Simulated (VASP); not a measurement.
# Hf8HO16 (a cell with a defect) in VASP: further runs

Aim: see how the results for Hf8HO16 (a cell with a defect) move with the level of theory and the settings. Levels: LDA, PBE. Tasks: single point.

Everything below comes from runs of VASP 6.6.1. Logs are shortened: lines on timing, memory, paths and dates and some standing lists are left out, and cuts for length are marked.

## Step 1: The cell of the first run

The cell holds a defect, 25 atoms: a = 7.471 Å, b = 6.784 Å, c = 7.336 Å, α = 63.75°, β = 65.72°, γ = 61.72°.

## Step 2: Single point, LDA

File INCAR:

```
PREC = Accurate
ENCUT = 520
EDIFF = 1E-6
ISMEAR = -1
SIGMA = 0.01
LREAL = F
LASPH = T
NELM = 120
ALGO = Normal
ISIF = 2
LWAVE = F
LCHARG = F
GGA = CA
NELECT = 176.0
NBANDS = 106
GGA_COMPAT = F
```

File KPOINTS:

```
Automatic mesh
0
Gamma
  1 1 1
  0.25 0.25 0.25
```

File POSCAR:

```
Hf8HO16
1.0
   -0.8929106187      5.2124939765      5.2775973300
    4.2687115496      0.0000000000      5.2725637241
    5.1616221682      5.2124939765     -0.0050336059
Hf O H
8 16 1
Direct
    0.4358653535      0.2661459247      0.0095108195
    0.9410517859      0.7638421441      0.5031967457
    0.0002473160      0.7843411109      0.9385431895
    0.5033987436      0.2715764744      0.4460352150
    0.0476446565      0.2384002033      0.4821698090
    0.5486128865      0.7445017612      0.9705851082
    0.4674536224      0.7318625075      0.5680598062
    0.9822298335      0.2206832671      0.0483359019
    0.1282673029      0.8446010251      0.5998945036
    0.6190889215      0.3535454647      0.1067923219
    0.0954260425      0.4204955938      0.1303133139
    0.5951160077      0.9164789632      0.6355569069
    0.3533866230      0.6622487982      0.8921423296
    0.8536338671      0.1621659319      0.3906003849
    0.3852184993      0.0839472983      0.3645153461
    0.8835579392      0.5863432260      0.8594759020
    0.2952244342      0.0249910124      0.0492375445
    0.7916645582      0.5360016851      0.5338152802
    0.0454190566      0.1229295585      0.7939814188
    0.5673636993      0.6204594994      0.2952840423
    0.1956148070      0.4781412597      0.4433332942
    0.6892046840      0.9762019396      0.9469029116
    0.4430748648      0.3848636171      0.6925460252
    0.9378131420      0.8869803478      0.1920108466
    0.7146992447      0.5515326793      0.3031818385
```

Potentials or basis: VASP PAW LDA potentials, release 64 (Hf_pv, O, H).

Launch:

```sh
$ cat potpaw_LDA.64/Hf_pv/POTCAR potpaw_LDA.64/O/POTCAR potpaw_LDA.64/H/POTCAR > POTCAR
$ mpirun -np 1 vasp_std > vasp.out
```

OUTCAR:

```text
PREC = Accurate
   ENCUT = 520
   EDIFF = 1E-6
   ISMEAR = -1
   LREAL = F
   LASPH = T
   NELM = 120
   ISIF = 2
   GGA = CA
   NELECT = 176.0

 ion  position               nearest neighbor table
   1  0.436  0.266  0.010-  22 2.05  23 2.08  10 2.16  11 2.19  17 2.20  13 2.27  15 2.29   6 3.34
                             7 3.40   8 3.43   4 3.46   5 3.48   3 3.49   6 3.59
   2  0.941  0.764  0.503-  21 2.03  24 2.06   9 2.16  18 2.19  12 2.23  14 2.28  16 2.29   5 3.33
                             8 3.43   4 3.45   3 3.47   7 3.47   6 3.47   5 3.59
   3  0.000  0.784  0.939-  22 2.05  24 2.07  11 2.16   9 2.18  19 2.19  16 2.26  13 2.28   8 3.33
                             7 3.40   6 3.42   5 3.43   2 3.47   1 3.49   8 3.60
   4  0.503  0.272  0.446-  21 2.05  23 2.07  12 2.11  10 2.17  15 2.22  14 2.26  20 2.32   5 3.41
                             2 3.45   1 3.46   7 3.48   7 3.48   8 3.54   6 3.57
   5  0.048  0.238  0.482-  19 2.06  18 2.07  14 2.15  15 2.17  21 2.23   9 2.26  11 2.27   2 3.33
                             7 3.40   4 3.41   3 3.43   8 3.47   1 3.48   2 3.59
   6  0.549  0.745  0.971-  17 2.05  13 2.12  16 2.15  12 2.16  22 2.19  20 2.19  10 2.25   7 3.29
                             1 3.34   3 3.42   2 3.47   8 3.50   4 3.57   1 3.59
   7  0.467  0.732  0.568-  13 2.08  18 2.11  15 2.13  20 2.17  23 2.19  12 2.19   9 2.21   6 3.29
                             5 3.40   1 3.40   3 3.40   2 3.47   4 3.48   4 3.48
   8  0.982  0.221  0.048-  19 2.05  17 2.07  24 2.16  16 2.16  14 2.21  11 2.27  10 2.33   3 3.33
                             2 3.43   1 3.43   5 3.47   6 3.50   4 3.54   3 3.60
   9  0.128  0.845  0.600-   2 2.16   3 2.18   7 2.21   5 2.26
  10  0.619  0.354  0.107-   1 2.16   4 2.17   6 2.25   8 2.33
  11  0.095  0.420  0.130-   3 2.16   1 2.19   8 2.27   5 2.27
  12  0.595  0.916  0.636-   4 2.11   6 2.16   7 2.19   2 2.23
  13  0.353  0.662  0.892-   7 2.08   6 2.12   1 2.27   3 2.28
  14  0.854  0.162  0.391-   5 2.15   8 2.21   4 2.26   2 2.28
  15  0.385  0.084  0.365-   7 2.13   5 2.17   4 2.22   1 2.29
  16  0.884  0.586  0.859-   6 2.15   8 2.16   3 2.26   2 2.29
  17  0.295  0.025  0.049-   6 2.05   8 2.07   1 2.20
  18  0.792  0.536  0.534-   5 2.07   7 2.11   2 2.19
  19  0.045  0.123  0.794-   8 2.05   5 2.06   3 2.19
  20  0.567  0.620  0.295-  25 0.99   7 2.17   6 2.19   4 2.32
  21  0.196  0.478  0.443-   2 2.03   4 2.05   5 2.23
  22  0.689  0.976  0.947-   3 2.05   1 2.05   6 2.19
  23  0.443  0.385  0.693-   4 2.07   1 2.08   7 2.19
  24  0.938  0.887  0.192-   2 2.06   3 2.07   8 2.16
  25  0.715  0.552  0.303-  20 0.99

  LATTYP: Found a base centered monoclinic cell.
 ALAT       =    10.3232492453
 B/A-ratio  =     1.0098552990
 C/A-ratio  =     0.6571515134
 COS(beta)  =    -0.6284796799

  Lattice vectors:

 A1 = (  -5.1616221683,   5.2124939765,   0.0050336059)
 A2 = (  -5.1616221682,  -5.2124939765,   0.0050336059)
 A3 = (   4.2687115496,   0.0000000000,   5.2725637241)

Analysis of symmetry for initial positions (statically):
=====================================================================
[... 169 lines left out ...]
  Fermi-wavevector in a.u.,A,eV,Ry     =   1.395844  2.637763 26.509332  1.948381
  Thomas-Fermi vector in A             =   2.519256
   LORBIT       =      0    0 simple, 1 ext, 2 COOP (PROOUT), +10 PAW based schemes
   GGA     = CA    functional components
   LHFCALC =     F    Hartree Fock is set to
   AEXX    =    0.0000 exact exchange contribution
   IVDW    =     0    specifies the selected vdW correction
   LEPSILON=     F    determine dielectric tensor
   LRPA    =     F    only Hartree local field effects (RPA)
 non-spin polarized calculation
  energy-cutoff  :      520.00
  volume of cell :      283.94
 maximum number of plane-waves:      7636
 NGX is ok and might be reduce to    56
   NGX = 27   NGY = 25   NGZ = 27

 number of electron     176.0000006 magnetization

 Free energy of the ion-electron system (eV)
  ---------------------------------------------------
  ext. energy  EPLUGINS =         0.00000000
  ---------------------------------------------------
  free energy    TOTEN  =      -272.97782519 eV

  energy without entropy =     -272.97782519  energy(sigma->0) =     -272.97782519

 E-fermi :   2.8458     XC(G=0): -11.8031

 val. band max:        2.5728245324   @ k =   0.0000  -0.2500  -0.0000
 cond. band min:       6.9354146018   @ k =   0.0000  -0.2500  -0.0000
 fundamental gap:      4.3625900694
 Fermi energy:         2.8457679048

 k-point     1 :       0.2500    0.2500    0.2500
  band No.  band energies     occupation
      1     -26.7765      2.00000
      2     -26.6779      2.00000
      3     -26.6634      2.00000
      4     -26.6125      2.00000
      5     -26.5959      2.00000
      6     -26.5736      2.00000
[... 92 lines left out ...]
     99       8.3547      0.00000
    100       8.4083      0.00000

 k-point     2 :       0.0000   -0.2500   -0.0000
  band No.  band energies     occupation
      1     -26.7906      2.00000
      2     -26.6721      2.00000
      3     -26.6510      2.00000
      4     -26.6104      2.00000
      5     -26.5908      2.00000
      6     -26.5719      2.00000
[... 92 lines left out ...]
     99       8.3349      0.00000
    100       8.5543      0.00000
 [bands above 100 left out]

------------------------ aborting loop because EDIFF is reached ----------------------------------------

  FORCE on cell =-STRESS in cart. coord.  units (eV):
  Direction    XX          YY          ZZ          XY          YZ          ZX
  --------------------------------------------------------------------------------------
  -------------------------------------------------------------------------------------
  Total      -35.7223753    -32.2728669    -39.9225541      1.5445593     -0.4092665     -1.1140622
  in kB     -201.5693746   -182.1049563   -225.2695740      8.7154297     -2.3093534     -6.2862791
  external PRESSURE =    -202.9813016 kB  Pullay stress =       0.0000000 kB

 VOLUME and BASIS-vectors are now :
 -----------------------------------------------------------------------------
  energy-cutoff  :      520.00
  volume of cell :      283.94
      direct lattice vectors                 reciprocal lattice vectors
    -0.892910619  5.212493977  5.277597330    -0.096792351  0.095923372  0.078363895
     4.268711550  0.000000000  5.272563724     0.096977163 -0.095923372  0.111147536
     5.161622168  5.212493977 -0.005033606     0.096792351  0.095923372 -0.078363895

 POSITION                                       TOTAL-FORCE (eV/Angst)
 -----------------------------------------------------------------------------------
      0.79600      2.32152      3.70355        -0.119639     -0.151864     -0.044324
      5.01766      7.52814      8.99137        -0.066312     -0.144566     -0.016321
      8.19231      4.89344      4.13207         0.042370     -0.046357      0.158859
      3.01206      4.94892      4.08639        -0.002642     -0.097329      0.109523
      3.46390      2.76165      1.50600         0.049513      0.174462      0.031545
      7.69799      7.91881      6.81591         0.050299      0.072841      0.069561
[... 17 lines left out ...]
      3.93997      5.88920      9.62509        -0.094972      0.149297      0.147302
      3.28108      5.30570      6.67836        -0.190527      0.476078      0.207563
 -----------------------------------------------------------------------------------
    total drift:                               -0.000300      0.000096      0.000938

  FREE ENERGIE OF THE ION-ELECTRON SYSTEM (eV)
  ---------------------------------------------------
  free  energy   TOTEN  =      -272.9778251875 eV

  energy  without entropy=     -272.9778251875  energy(sigma->0) =     -272.97782519
```

OSZICAR:

```text
N       E                     dE             d eps       ncg     rms          rms(c)
DAV:   1     0.116870280309E+04    0.11687E+04   -0.99648E+04   424   0.165E+03
DAV:   2    -0.225772509491E+03   -0.13945E+04   -0.13424E+04   524   0.429E+02
DAV:   3    -0.313080308805E+03   -0.87308E+02   -0.86761E+02   496   0.969E+01
DAV:   4    -0.314728839311E+03   -0.16485E+01   -0.16425E+01   496   0.141E+01
DAV:   5    -0.314768900744E+03   -0.40061E-01   -0.40011E-01   488   0.202E+00    0.145E+02
DAV:   6    -0.274639148286E+03    0.40130E+02   -0.23113E+02   448   0.424E+01    0.125E+02
DAV:   7    -0.273318562656E+03    0.13206E+01   -0.13987E+01   496   0.133E+01    0.722E+01
DAV:   8    -0.273064935535E+03    0.25363E+00   -0.13735E+00   504   0.417E+00    0.137E+01
DAV:   9    -0.272981897262E+03    0.83038E-01   -0.32651E-01   488   0.223E+00    0.569E+00
DAV:  10    -0.272978350233E+03    0.35470E-02   -0.37885E-02   488   0.644E-01    0.103E+00
DAV:  11    -0.272977838120E+03    0.51211E-03   -0.66712E-03   488   0.327E-01    0.857E-01
DAV:  12    -0.272977863716E+03   -0.25596E-04   -0.22085E-03   480   0.151E-01    0.205E-01
DAV:  13    -0.272977825633E+03    0.38082E-04   -0.49590E-04   488   0.704E-02    0.109E-01
DAV:  14    -0.272977825263E+03    0.37021E-06   -0.38229E-05   496   0.208E-02    0.205E-02
DAV:  15    -0.272977825187E+03    0.75797E-07   -0.59577E-06   424   0.893E-03
   1 F= -.27297783E+03 E0= -.27297783E+03  d E =-.419680E-12
```

Wall time 2 min (1 thread of Intel Xeon 8481C, shared host); peak memory 0.33 GiB.

Results:

* Free energy: -272.9778 eV
* Largest force: 0.700 eV/Å

Forces in eV/Å, atoms in the order of the input:
```
Hf  -0.120 -0.152 -0.044
Hf  -0.066 -0.145 -0.016
Hf   0.042 -0.046  0.159
Hf  -0.003 -0.097  0.110
Hf   0.050  0.174  0.032
Hf   0.050  0.073  0.070
Hf   0.018  0.045 -0.063
Hf  -0.107  0.033 -0.163
O    0.187  0.022 -0.039
O    0.155 -0.003 -0.083
O   -0.168 -0.012 -0.020
O   -0.140  0.016 -0.092
O   -0.217 -0.012  0.130
O   -0.142  0.010  0.113
O    0.261  0.025 -0.024
O    0.215 -0.004  0.023
O    0.000  0.011  0.214
O   -0.058  0.029  0.189
O    0.082 -0.119 -0.147
O    0.235 -0.545 -0.371
O    0.031 -0.029 -0.225
O   -0.005 -0.037 -0.189
O   -0.016  0.137  0.085
O   -0.095  0.149  0.147
H   -0.191  0.476  0.208
```

Caveat: the k points lie up to 0.55 Å⁻¹ apart; the cell carries a net charge on a neutralising background, which shifts energy and pressure; the cell is charged against a uniform background, so pressure and absolute levels hang on convention; spin-orbit coupling is left out, which moves the levels of the heavy elements.

(Continued in part 2 of 2.)
